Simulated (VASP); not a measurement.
# CrCoC4N4 (P-43m) in VASP: a series of runs, part 2 of 2

VASP 6.6.1. Earlier steps stand in the parts before.

**3. Relaxation of cell and atoms, PBE, collinear spin, ferromagnetic start**

This run uses another cell than the first one, of 20.63 Å³/atom.

The input, INCAR:

```
SYSTEM = CrCoC4N4
PREC = Accurate
ENCUT = 600
EDIFF = 1E-7
ISMEAR = 0
SIGMA = 0.1
LREAL = .FALSE.
LASPH = .TRUE.
NELM = 200
ALGO = Normal
ISIF = 3
LWAVE = .FALSE.
LCHARG = .FALSE.
ISPIN = 2
MAGMOM = -3 -3 0 0 0 0 0 0 0 0
LORBIT = 11
LMAXMIX = 4
GGA = PE
IBRION = 2
NSW = 90
EDIFFG = -0.04
GGA_COMPAT = .FALSE.
NELMIN = 4
```

The input, KPOINTS:

```
Automatic mesh
0
G
  4 4 4
  0 0 0
```

The input, POSCAR:

```
CrCoC4N4
1.0
    5.9086026500      0.0000000000      0.0000000000
    0.0000000000      5.9086026500      0.0000000000
    0.0000000000      0.0000000000      5.9086026500
Cr Co C N
1 1 4 4
Direct
    0.5000000000      0.5000000000      0.5000000000
    0.0000000000      0.0000000000      0.0000000000
    0.1873167900      0.1873167900      0.1873167900
    0.1873167900      0.8126832100      0.8126832100
    0.8126832100      0.1873167900      0.8126832100
    0.8126832100      0.8126832100      0.1873167900
    0.3016415900      0.3016415900      0.3016415900
    0.3016415900      0.6983584100      0.6983584100
    0.6983584100      0.3016415900      0.6983584100
    0.6983584100      0.6983584100      0.3016415900
```

Potentials or basis: VASP PAW PBE potentials, release 64 (Cr_pv, Co, C, N).

Run with:

```bash
> cat potpaw_PBE.64/Cr_pv/POTCAR potpaw_PBE.64/Co/POTCAR potpaw_PBE.64/C/POTCAR potpaw_PBE.64/N/POTCAR > POTCAR
> mpirun -np 1 vasp_std > vasp.out
```

OUTCAR:

```text
SYSTEM = CrCoC4N4
   PREC = Accurate
   ENCUT = 600
   EDIFF = 1E-7
   ISMEAR = 0
   LREAL = .FALSE.
   LASPH = .TRUE.
   NELM = 200
   ISIF = 3
   ISPIN = 2
   LORBIT = 11
   GGA = PE
   IBRION = 2
   NSW = 90
   EDIFFG = -0.04
   NELMIN = 4

 ion  position               nearest neighbor table
   1  0.500  0.500  0.500-   7 2.03   8 2.03   9 2.03  10 2.03
   2  0.000  0.000  0.000-   3 1.92   4 1.92   5 1.92   6 1.92
   3  0.187  0.187  0.187-   7 1.17   2 1.92
   4  0.187  0.813  0.813-   8 1.17   2 1.92
   5  0.813  0.187  0.813-   9 1.17   2 1.92
   6  0.813  0.813  0.187-  10 1.17   2 1.92
   7  0.302  0.302  0.302-   3 1.17   1 2.03
   8  0.302  0.698  0.698-   4 1.17   1 2.03
   9  0.698  0.302  0.698-   5 1.17   1 2.03
  10  0.698  0.698  0.302-   6 1.17   1 2.03

  LATTYP: Found a simple cubic cell.
 ALAT       =     5.9086026500

  Lattice vectors:

 A1 = (   5.9086026500,   0.0000000000,   0.0000000000)
 A2 = (   0.0000000000,   5.9086026500,   0.0000000000)
 A3 = (   0.0000000000,   0.0000000000,   5.9086026500)

Analysis of symmetry for initial positions (statically):
=====================================================================
 Subroutine PRICEL returns:
 Original cell was already a primitive cell.

 Routine SETGRP: Setting up the symmetry group for a
 simple cubic supercell.

 Subroutine GETGRP returns: Found 24 space group operations
 (whereof 24 operations were pure point group operations)
 out of a pool of 48 trial point group operations.

The static configuration has the point symmetry T_d .

Analysis of symmetry for dynamics (positions and initial velocities):
=====================================================================
 Subroutine PRICEL returns:
 Original cell was already a primitive cell.

 Routine SETGRP: Setting up the symmetry group for a
 simple cubic supercell.

 Subroutine GETGRP returns: Found 24 space group operations
 (whereof 24 operations were pure point group operations)
 out of a pool of 48 trial point group operations.

The dynamic configuration has the point symmetry T_d .

Analysis of structural, dynamic, and magnetic symmetry:
=====================================================================
 Subroutine PRICEL returns:
 Original cell was already a primitive cell.

 Routine SETGRP: Setting up the symmetry group for a
[... 252 lines left out ...]

 E-fermi :  -0.8162     XC(G=0):  -7.2571

 val. band max:       -0.8325454376   @ k =   0.5000   0.5000   0.5000
 cond. band min:      -0.8046919567   @ k =   0.2500   0.2500   0.0000
 fundamental gap:      0.0278534809
 Fermi energy:        -0.8162345719

 spin component 1

 k-point     1 :       0.0000    0.0000    0.0000
  band No.  band energies     occupation
      1     -44.7073      1.00000
      2     -44.7073      1.00000
      3     -44.7073      1.00000
      4     -18.2807      1.00000
      5     -18.1480      1.00000
      6     -18.1480      1.00000
[... 829 lines left out ...]
  FREE ENERGIE OF THE ION-ELECTRON SYSTEM (eV)
  ---------------------------------------------------
  free  energy   TOTEN  =       -81.5566881929 eV

  energy  without entropy=      -81.5212150814  energy(sigma->0) =      -81.53895164

[... ionic steps 4 to 9 ...]

--------------------------------------- Ionic step       10  -------------------------------------------

 number of electron      57.0000018 magnetization       0.0011458

 number of electron      57.0000018 magnetization      -0.0000182
[... 87 lines left out ...]
--------------------------------------- Ionic step       12  -------------------------------------------

 number of electron      57.0000018 magnetization       0.0007178

 Free energy of the ion-electron system (eV)
  ---------------------------------------------------
  ext. energy  EPLUGINS =         0.00000000
  ---------------------------------------------------
  free energy    TOTEN  =       -82.97440780 eV

  energy without entropy =      -82.94392656  energy(sigma->0) =      -82.95916718

 E-fermi :   0.4340     XC(G=0):  -8.0039

 val. band max:        0.4252741405   @ k =   0.2500   0.2500   0.0000
 cond. band min:       0.4815233333   @ k =   0.5000   0.5000   0.5000
 fundamental gap:      0.0562491928
 Fermi energy:         0.4340050231

 spin component 1

 k-point     1 :       0.0000    0.0000    0.0000
  band No.  band energies     occupation
      1     -43.7658      1.00000
      2     -43.7658      1.00000
      3     -43.7658      1.00000
      4     -17.7902      1.00000
      5     -17.5534      1.00000
      6     -17.5534      1.00000
[... 829 lines left out ...]
  FREE ENERGIE OF THE ION-ELECTRON SYSTEM (eV)
  ---------------------------------------------------
  free  energy   TOTEN  =       -82.9744078015 eV

  energy  without entropy=      -82.9439265625  energy(sigma->0) =      -82.95916718

 reached required accuracy - stopping structural energy minimisation

 total charge

# of ion       s       p       d       tot
------------------------------------------
    1        0.426   6.495   4.284  11.204
    2        0.590   0.977   7.375   8.942
    3        0.952   1.563   0.000   2.515
    4        0.952   1.563   0.000   2.515
    5        0.952   1.563   0.000   2.515
    6        0.952   1.563   0.000   2.515
    7        1.287   2.602   0.000   3.889
    8        1.287   2.602   0.000   3.889
    9        1.287   2.602   0.000   3.889
   10        1.287   2.602   0.000   3.889
--------------------------------------------------
tot          9.970  24.131  11.659  45.760

 magnetization (x)

# of ion       s       p       d       tot
------------------------------------------
    1        0.000   0.000   0.001   0.001
    2       -0.000  -0.000   0.000   0.000
    3        0.000   0.000   0.000   0.000
    4        0.000   0.000   0.000   0.000
    5        0.000   0.000   0.000   0.000
    6        0.000   0.000   0.000   0.000
    7       -0.000  -0.000   0.000  -0.000
    8       -0.000  -0.000   0.000  -0.000
    9       -0.000  -0.000   0.000  -0.000
   10       -0.000  -0.000   0.000  -0.000
--------------------------------------------------
tot          0.000   0.000   0.001   0.001
```

OSZICAR:

```text
N       E                     dE             d eps       ncg     rms          rms(c)
DAV:   1     0.528446713903E+03    0.52845E+03   -0.28499E+04  1632   0.153E+03
DAV:   2    -0.949484369636E+01   -0.53794E+03   -0.51189E+03  1634   0.373E+02
[... 380 lines left out ...]
DAV:   4    -0.829744513240E+02    0.36993E-03   -0.27127E-03  2016   0.442E-01    0.890E-02
DAV:   5    -0.829744074137E+02    0.43910E-04   -0.16710E-04  1904   0.962E-02    0.371E-02
DAV:   6    -0.829744075282E+02   -0.11444E-06   -0.33613E-05  1981   0.329E-02    0.122E-02
DAV:   7    -0.829744076490E+02   -0.12081E-06   -0.29428E-06  2118   0.148E-02    0.393E-03
DAV:   8    -0.829744077511E+02   -0.10208E-06   -0.32234E-07  1122   0.435E-03    0.222E-03
DAV:   9    -0.829744078015E+02   -0.50421E-07   -0.17976E-07  1024   0.249E-03
  12 F= -.82974408E+02 E0= -.82959167E+02  d E =-.673698E-04  mag=     0.0004
```

Wall time 81 min (1 thread of Oxide Virtual Turin-like, shared host); peak memory 0.5 GiB.

What came out:

```
Free energy                                           : -82.9744 eV
Relaxed volume                                        : 16.87 Å³/atom
Relaxed cell                                          : a = 5.526 Å, b = 5.526 Å, c = 5.526 Å, α = 90.00°, β = 90.00°, γ = 90.00°
Space group after relaxing (to 0.1 Å)                 : P-43m (No. 215)
Pressure after relaxing                               : 0.0 GPa
Net moment                                            : 0.00 μB per cell
Valence electrons inside the program's atomic spheres : Cr 11.20; Co 8.94; C 2.52; N 3.89
```

Final structure:
```
CELL_PARAMETERS angstrom
5.52564 0.00000 0.00000
0.00000 5.52564 0.00000
0.00000 0.00000 5.52564
ATOMIC_POSITIONS crystal
Cr 0.50000 0.50000 0.50000
Co 0.00000 0.00000 0.00000
C 0.18629 0.18629 0.18629
C 0.18629 0.81371 0.81371
C 0.81371 0.18629 0.81371
C 0.81371 0.81371 0.18629
N 0.31221 0.31221 0.31221
N 0.31221 0.68779 0.68779
N 0.68779 0.31221 0.68779
N 0.68779 0.68779 0.31221
```

Levels at points of the mesh, in eV from the Fermi level:
Spin up:
| k point | band 25 | band 26 | band 27 | band 28 | band 29 | band 30 | band 31 | band 32 | band 33 | band 34 |
| --- | --- | --- | --- | --- | --- | --- | --- | --- | --- | --- |
| (0.00, 0.00, 0.00) | -2.36 | -0.82 | -0.82 | -0.82 | -0.11 | -0.11 | 0.89 | 0.89 | 0.89 | 4.68 |
| (0.50, 0.00, 0.00) | -1.66 | -1.52 | -0.71 | -0.71 | -0.42 | 0.54 | 1.03 | 1.23 | 1.23 | 4.16 |
| (0.50, 0.50, 0.00) | -1.65 | -1.37 | -0.58 | -0.58 | -0.37 | 0.48 | 0.96 | 1.19 | 1.19 | 4.29 |
| (0.50, 0.50, 0.50) | -2.36 | -0.58 | -0.58 | -0.58 | 0.05 | 0.05 | 0.91 | 0.91 | 0.91 | 4.80 |
Spin down:
| k point | band 26 | band 27 | band 28 | band 29 | band 30 | band 31 | band 32 | band 33 |
| --- | --- | --- | --- | --- | --- | --- | --- | --- |
| (0.00, 0.00, 0.00) | -0.82 | -0.82 | -0.82 | -0.11 | -0.11 | 0.89 | 0.89 | 0.89 |
| (0.50, 0.00, 0.00) | -1.51 | -0.71 | -0.71 | -0.41 | 0.54 | 1.03 | 1.23 | 1.23 |
| (0.50, 0.50, 0.00) | -1.37 | -0.58 | -0.58 | -0.37 | 0.48 | 0.96 | 1.19 | 1.19 |
| (0.50, 0.50, 0.50) | -0.58 | -0.58 | -0.58 | 0.05 | 0.05 | 0.91 | 0.91 | 0.91 |

Caveat: the volume moved by over 15 % at a fixed basis, so the end points are rough; the moments typed at the start vanished in this run.
